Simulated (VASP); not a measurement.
Wanted: the native input for a VASP 6.6.1 run.

```
Task                   : single point
Functional             : PBE
Potentials or basis    : VASP PAW PBE potentials, release 64 (Ti_sv, O, Sr_sv, Pt)
Cutoff                 : 520 eV
k mesh                 : 9 × 9 × 1
Occupations            : gaussian, width 0.1 eV
Spin                   : no spin polarisation
Dipole correction      : no
Further INCAR settings : LREAL = Auto; ALGO = Normal; EDIFF = 1e-06; NBANDS = 162
```

The structure of Sr5Ti5Pt8O15 (an interface model) lies in POSCAR:

```
Sr5Ti5Pt8O15
1.0
    3.9364226088      0.0000000000      0.0000000000
    0.0000000000      3.9364226088      0.0000000000
    0.0000000000      0.0000000000     29.2618800386
Ti O Sr Pt
5 15 5 8
Direct
    0.5000244473      0.5000000000      0.0136688851
    0.5000173284      0.5000000000      0.1505131598
    0.5000202460      0.5000000000      0.2872360371
    0.5000186518      0.5000000000      0.4240971186
    0.5000176739      0.5000000000      0.5620760646
    0.0000212798      0.5000000000      0.0116439996
    0.5000231742      0.0000000000      0.0116439995
    0.5000183863      0.5000000000      0.0765297039
    0.0000132956      0.5000000000      0.1448357672
    0.5000082120      0.0000000000      0.1448357663
    0.5000175507      0.5000000000      0.2131411253
    0.0000206738      0.5000000000      0.2815535956
    0.5000230764      0.0000000000      0.2815535954
    0.5000197056      0.5000000000      0.3498733482
    0.0000187787      0.5000000000      0.4184044085
    0.5000186237      0.0000000000      0.4184044084
    0.5000181655      0.5000000000      0.4866464946
    0.0000177199      0.5000000000      0.5561830009
    0.5000177564      0.0000000000      0.5561830009
    0.5000174120      0.5000000000      0.6239075086
    0.0000224979      0.0000000000      0.0822629134
    0.0000179929      0.0000000000      0.2190951735
    0.0000194158      0.0000000000      0.3558179270
    0.0000179803      0.0000000000      0.4923069946
    0.0000174870      0.0000000000      0.6264251155
    0.5000270039      0.5000000000      0.7313182734
    1.0000271852      1.0000000000      0.7341027052
    0.0000264797      0.5000000000      0.8001707400
    0.5000267741      1.0000000000      0.8001707400
   -0.4999737876      0.5000000000      0.8687253348
    0.0000266585      1.0000000000      0.8684198410
   -0.9999710761      0.5000000000      0.9386449525
   -0.4999737551      1.0000000000      0.9386449525
```

The input as run:

INCAR

```
PREC = Accurate
ENCUT = 520
EDIFF = 1E-6
ISMEAR = 0
SIGMA = 0.1
LREAL = Auto
LASPH = T
NELM = 100
ALGO = Normal
ISIF = 2
LWAVE = F
LCHARG = T
GGA = PE
LELF = T
LVHAR = T
NBANDS = 162
LUSENCCL = F
```

KPOINTS

```
regular mesh
0
Gamma
  9 9 1
```

Potentials or basis: VASP PAW PBE potentials, release 64 (Ti_sv, O, Sr_sv, Pt).

Command:

```console
$ cat potpaw_PBE.64/Ti_sv/POTCAR potpaw_PBE.64/O/POTCAR potpaw_PBE.64/Sr_sv/POTCAR potpaw_PBE.64/Pt/POTCAR > POTCAR
$ mpirun -np 1 vasp_std > vasp.out
```

It gave:

| Item | Value |
| --- | --- |
| Pressure | -1.0 GPa |
| Largest force | 0.097 eV/Å |
| Band gap on the k mesh | zero (bands 140 and 141 overlap by 0.59 eV) |

Caveat: spin-orbit coupling is left out, which moves the levels of the heavy elements; semilocal functionals often make such compounds metallic where correlation or magnetic order opens a gap, which also shifts bond lengths.

It took 11 min on 1 × NVIDIA H100 80GB with 1 thread of Intel Xeon 8481C, on a shared host, peak memory 2.1 GiB.
